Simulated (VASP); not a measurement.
# SiB6 (P-62m) in VASP: relaxation of cell and atoms with PBE

Aim: the relaxation of cell and atoms of SiB6 with PBE.

Everything below comes from runs of VASP 6.6.1. Logs are shortened: lines on timing, memory, paths and dates and some standing lists are left out, and cuts for length are marked.

**1. The cell of the first run**

The structure is hexagonal, space group P-62m (No. 189). The conventional cell has a = 4.248 Å, b = 4.248 Å, c = 4.291 Å, α = 90.00°, β = 90.00°, γ = 120.00°. Si (site symmetry -62m) has 14 B at 2.15 to 2.90 Å within 2.9 Å. B (site symmetry m2m) has 10 B at 1.95 to 2.48 Å within 2.6 Å. B (site symmetry -6) has 15 B at 2.45 to 3.26 Å and 3 Si at 2.45 Å within 3.3 Å. Within 2.6 Å of B (site symmetry -62m) lie 6 B at 1.95 to 2.30 Å and 2 Si at 2.15 Å.

The cell was generated, and may not be a known phase.

**2. Relaxation of cell and atoms, PBE**

Input file INCAR:

```
  PREC = Accurate
  ENCUT = 500
  EDIFF = 1E-7
  ISMEAR = 0
  SIGMA = 0.2
  LREAL = False
  LASPH = True
  NELM = 120
  ALGO = Normal
  ISIF = 3
  LWAVE = False
  LCHARG = False
  GGA = PE
  IBRION = 2
  NSW = 36
  EDIFFG = -0.08
  GGA_COMPAT = False
  NELMIN = 4
```

Input file KPOINTS:

```
regular mesh
0
Gamma
  4 4 4
```

Input file POSCAR:

```
SiB6
1.0
    4.2481641600      0.0000000000      0.0000000000
   -2.1240820800      3.6790180800      0.0000000000
    0.0000000000      0.0000000000      4.2909722500
Si B
1 6
Direct
    0.0000000000      0.0000000000      0.5000000000
    0.4587471900      0.0000000000      0.0000000000
    0.0000000000      0.4587471900      0.0000000000
    0.5412528100      0.5412528100      0.0000000000
    0.3333333300      0.6666666700      0.5000000000
    0.6666666700      0.3333333300      0.5000000000
    0.0000000000      0.0000000000      0.0000000000
```

Potentials or basis: VASP PAW PBE potentials, release 64 (Si, B).

Command:

```bash
$ cat potpaw_PBE.64/Si/POTCAR potpaw_PBE.64/B/POTCAR > POTCAR
$ mpirun -np 1 vasp_std > vasp.out
```

OUTCAR:

```text
PREC = Accurate
   ENCUT = 500
   EDIFF = 1E-7
   ISMEAR = 0
   LREAL = False
   LASPH = True
   NELM = 120
   ISIF = 3
   GGA = PE
   IBRION = 2
   NSW = 36
   EDIFFG = -0.08
   NELMIN = 4

 ion  position               nearest neighbor table
   1  0.000  0.000  0.500-   7 2.15   7 2.15   5 2.45   6 2.45   5 2.45   6 2.45   6 2.45   5 2.45

   2  0.459  0.000  0.000-   7 1.95   4 2.15   3 2.15   3 2.15   4 2.15
   3  0.000  0.459  0.000-   7 1.95   2 2.15   2 2.15   4 2.15   4 2.15
   4  0.541  0.541  0.000-   7 1.95   2 2.15   2 2.15   3 2.15   3 2.15
   5  0.333  0.667  0.500-   1 2.45   1 2.45   1 2.45
   6  0.667  0.333  0.500-   1 2.45   1 2.45   1 2.45
   7  0.000  0.000  0.000-   3 1.95   4 1.95   2 1.95   1 2.15   1 2.15

  LATTYP: Found a hexagonal cell.
 ALAT       =     4.2481641600
 C/A-ratio  =     1.0100768446

  Lattice vectors:

 A1 = (   4.2481641600,   0.0000000000,   0.0000000000)
 A2 = (  -2.1240820800,   3.6790180800,   0.0000000000)
 A3 = (   0.0000000000,   0.0000000000,   4.2909722500)

Analysis of symmetry for initial positions (statically):
=====================================================================
 Subroutine PRICEL returns:
 Original cell was already a primitive cell.

 Routine SETGRP: Setting up the symmetry group for a
 hexagonal supercell.

 Subroutine GETGRP returns: Found 12 space group operations
 (whereof 12 operations were pure point group operations)
 out of a pool of 24 trial point group operations.

The static configuration has the point symmetry D_3h.

Analysis of symmetry for dynamics (positions and initial velocities):
=====================================================================
 Subroutine PRICEL returns:
 Original cell was already a primitive cell.

 Routine SETGRP: Setting up the symmetry group for a
 hexagonal supercell.

 Subroutine GETGRP returns: Found 12 space group operations
 (whereof 12 operations were pure point group operations)
 out of a pool of 24 trial point group operations.

The dynamic configuration has the point symmetry D_3h.

 Subroutine INISYM returns: Found 12 space group operations
 (whereof 12 operations are pure point group operations),
 and found     1 'primitive' translations

----------------------------------------------------------------------------------------

                                     Primitive cell

  volume of cell :      67.0639

[... 93 lines left out ...]
   POTIM  = 0.5000    time-step for ionic-motion
   TEBEG  =    0.0;   TEEND  =   0.0 temperature during run
   PSTRESS=    0.0 pullay stress
   NELECT =      22.0000    total number of electrons
   NUPDOWN=      -1.0000    fix difference up-down
   EMIN   =  10.00;   EMAX   =-10.00  energy-range for DOS
   EFERMI =   0.00;   METHOD = LEGACY
   ISMEAR =     0;   SIGMA  =   0.20  broadening in eV -4-tet -1-fermi 0-gaus
   EFERMI_NEDOS =   21; number of points for ismear=-14 and -15
   IALGO  =     38    algorithm
   IMIX   =      4    mixing-type and parameters
     AMIX     =   0.40;   BMIX     =  1.00
     AMIX_MAG =   1.60;   BMIX_MAG =  1.00
  volume/ion in A,a.u.               =       9.58        64.65
  Fermi-wavevector in a.u.,A,eV,Ry     =   1.129066  2.133626 17.344578  1.274791
  Thomas-Fermi vector in A             =   2.265758
   LORBIT       =      0    0 simple, 1 ext, 2 COOP (PROOUT), +10 PAW based schemes
   GGA     = PE    functional components
   LHFCALC =     F    Hartree Fock is set to
   AEXX    =    0.0000 exact exchange contribution
   IVDW    =     0    specifies the selected vdW correction
   LEPSILON=     F    determine dielectric tensor
   LRPA    =     F    only Hartree local field effects (RPA)
 conjugate gradient relaxation of ions
 non-spin polarized calculation
 Gauss-broadening in eV      SIGMA  =   0.20
  energy-cutoff  :      500.00
  volume of cell :       67.06
 maximum number of plane-waves:      1720
 NGX is ok and might be reduce to    32

--------------------------------------- Ionic step        1  -------------------------------------------

 number of electron      22.0000000 magnetization

 Free energy of the ion-electron system (eV)
  ---------------------------------------------------
  ext. energy  EPLUGINS =         0.00000000
  ---------------------------------------------------
  free energy    TOTEN  =       -34.79126220 eV

  energy without entropy =      -34.72555767  energy(sigma->0) =      -34.75840994

------------------------ aborting loop because EDIFF is reached ----------------------------------------

  FORCE on cell =-STRESS in cart. coord.  units (eV):
  Direction    XX          YY          ZZ          XY          YZ          ZX
  --------------------------------------------------------------------------------------
  -------------------------------------------------------------------------------------
  Total      -16.1623863    -16.1623863     -5.4533376      0.0000000     -0.0000000     -0.0000000
  in kB     -386.1243109   -386.1243105   -130.2818892      0.0000000     -0.0000000     -0.0000000
  external PRESSURE =    -300.8435035 kB  Pullay stress =       0.0000000 kB
[... 104 lines left out ...]
  FREE ENERGIE OF THE ION-ELECTRON SYSTEM (eV)
  ---------------------------------------------------
  free  energy   TOTEN  =       -36.9226128521 eV

  energy  without entropy=      -36.8932810443  energy(sigma->0) =      -36.90794695

[... ionic steps 4 to 19 ...]

--------------------------------------- Ionic step       20  -------------------------------------------

 number of electron      22.0000002 magnetization

------------------------ aborting loop because EDIFF is reached ----------------------------------------
[... 77 lines left out ...]
--------------------------------------- Ionic step       22  -------------------------------------------

 number of electron      22.0000002 magnetization

 Free energy of the ion-electron system (eV)
  ---------------------------------------------------
  ext. energy  EPLUGINS =         0.00000000
  ---------------------------------------------------
  free energy    TOTEN  =       -38.92516440 eV

  energy without entropy =      -38.88342433  energy(sigma->0) =      -38.90429437

 E-fermi :   5.9497     XC(G=0): -10.6801

 val. band max:        5.8548038641   @ k =   0.5000   0.0000   0.0000
 cond. band min:       6.0279742758   @ k =   0.2500   0.2500   0.5000
 fundamental gap:      0.1731704117
 Fermi energy:         5.9496652507

 k-point     1 :       0.0000    0.0000    0.0000
  band No.  band energies     occupation
      1     -10.1287      2.00000
      2      -8.3684      2.00000
      3      -1.8653      2.00000
      4      -1.8195      2.00000
      5      -1.8195      2.00000
      6      -1.8183      2.00000
      7       2.3803      2.00000
      8       2.4848      2.00000
      9       2.4848      2.00000
     10       4.1455      2.00000
     11       4.1455      2.00000
     12       7.5035      0.00000
     13       7.7411      0.00000
     14       7.7411      0.00000
[... 231 lines left out ...]
  FREE ENERGIE OF THE ION-ELECTRON SYSTEM (eV)
  ---------------------------------------------------
  free  energy   TOTEN  =       -38.9251643971 eV

  energy  without entropy=      -38.8834243343  energy(sigma->0) =      -38.90429437

 reached required accuracy - stopping structural energy minimisation
```

OSZICAR:

```text
N       E                     dE             d eps       ncg     rms          rms(c)
DAV:   1     0.413980413292E+02    0.41398E+02   -0.98366E+03   360   0.128E+03
DAV:   2    -0.314476557707E+02   -0.72846E+02   -0.71337E+02   465   0.183E+02
DAV:   3    -0.352633618887E+02   -0.38157E+01   -0.36946E+01   514   0.381E+01
[... 229 lines left out ...]
DAV:   3    -0.389251711710E+02    0.16777E-03   -0.25777E-04   444   0.939E-02    0.340E-02
DAV:   4    -0.389251641072E+02    0.70638E-05   -0.14366E-05   458   0.268E-02    0.129E-02
DAV:   5    -0.389251637764E+02    0.33080E-06   -0.42112E-06   430   0.103E-02    0.486E-03
DAV:   6    -0.389251643911E+02   -0.61473E-06   -0.24392E-07   370   0.350E-03    0.199E-03
DAV:   7    -0.389251643971E+02   -0.60093E-08   -0.14501E-08   222   0.798E-04
  22 F= -.38925164E+02 E0= -.38904294E+02  d E =-.367959E-01
```

It took 2.6 min on 1 thread of Intel Xeon 8481C, shared host; peak memory 0.17 GiB.

Results:

```yaml
Free_energy: -38.9252 eV
Relaxed_volume: 9.62 Å³/atom
Relaxed_cell: a = 3.464 Å, b = 3.464 Å, c = 6.480 Å, α = 90.00°, β = 90.00°, γ = 120.00°
Space_group_after_relaxing_to_0.1_Å: P6/mmm (No. 191)
Energy_gained_by_relaxing: 590.6 meV/atom
Ionic_steps: 22
Pressure_after_relaxing: -0.1 GPa
Largest_force_after_relaxing: 0.033 eV/Å
Band_gap_on_the_k_mesh: zero (bands 11 and 12 overlap by 3.12 eV)
```

Forces in eV/Å, atoms in the order of the input:
```
Si   0.000  0.000  0.000
B   -0.033  0.000  0.000
B    0.017 -0.029  0.000
B    0.017  0.029  0.000
B    0.000  0.000  0.000
B    0.000  0.000  0.000
B    0.000  0.000  0.000
```

Stress tensor (GPa, compression positive):
```
 0.12  0.00  0.00
 0.00  0.12  0.00
 0.00  0.00 -0.58
```

Step by step:
| step | energy change (eV) | largest force (eV/Å) | pressure (GPa) | volume (Å³) |
| --- | --- | --- | --- | --- |
| 1 | 0.0000 | 0.3668 | -30.08 | 67.06 |
| 2 | -2.1181 | 0.6210 | 5.94 | 50.97 |
| 3 | -2.1314 | 0.5212 | 1.79 | 51.89 |
| 4 | -2.1975 | 0.4294 | 1.17 | 52.12 |
| 5 | -2.2293 | 0.4051 | 0.40 | 52.24 |
| 6 | -2.3498 | 0.3674 | -0.01 | 52.44 |
| 7 | -2.6103 | 0.3075 | 0.16 | 52.77 |
| 8 | -2.9680 | 0.7427 | 6.17 | 53.13 |
| 9 | 0.1744 | 9.0409 | 57.39 | 52.75 |
| 10 | -3.0303 | 0.8918 | 8.52 | 53.16 |
| 11 | -3.0986 | 1.0691 | 7.68 | 53.97 |
| 12 | -3.2874 | 1.7128 | 5.97 | 56.33 |
| 13 | -3.4464 | 3.0787 | 9.69 | 60.81 |
| 14 | -3.5389 | 2.9833 | 8.91 | 61.86 |
| 15 | -3.7153 | 2.7242 | 6.71 | 64.99 |
| 16 | -3.6985 | 2.1637 | 4.40 | 71.18 |
| 17 | -3.7595 | 2.4865 | 5.35 | 67.78 |
| 18 | -3.8887 | 2.0087 | 3.02 | 67.98 |
| 19 | -4.0875 | 0.7424 | -3.03 | 68.57 |
| 20 | -4.0971 | 0.4637 | -4.35 | 68.71 |
| 21 | -4.1200 | 0.2989 | -2.71 | 68.16 |
| 22 | -4.1339 | 0.0333 | -0.12 | 67.33 |

Final structure:
```
Si B
1.0
     3.46384    0.00000    0.00000
    -1.73192    2.99977    0.00000
     0.00000    0.00000    6.48000
Si B
1 6
Direct
  0.00000 0.00000 0.50000
  0.50037 0.00000 0.00000
  0.00000 0.50037 0.00000
  0.49963 0.49963 0.00000
  0.33333 0.66667 0.50000
  0.66667 0.33333 0.50000
  0.00000 0.00000 0.00000
```

Caveat: the k points lie up to 0.52 Å⁻¹ apart in the final cell, too coarse for converged energies and pressures of a metal; a cell axis changed by over 15 % at a fixed basis, so the end point is rough; the relaxation stopped at a loose force limit of 0.08 eV/Å, so its end isn't a converged minimum.

The gap in the log of VASP goes by the Fermi energy; the results here count the filled bands.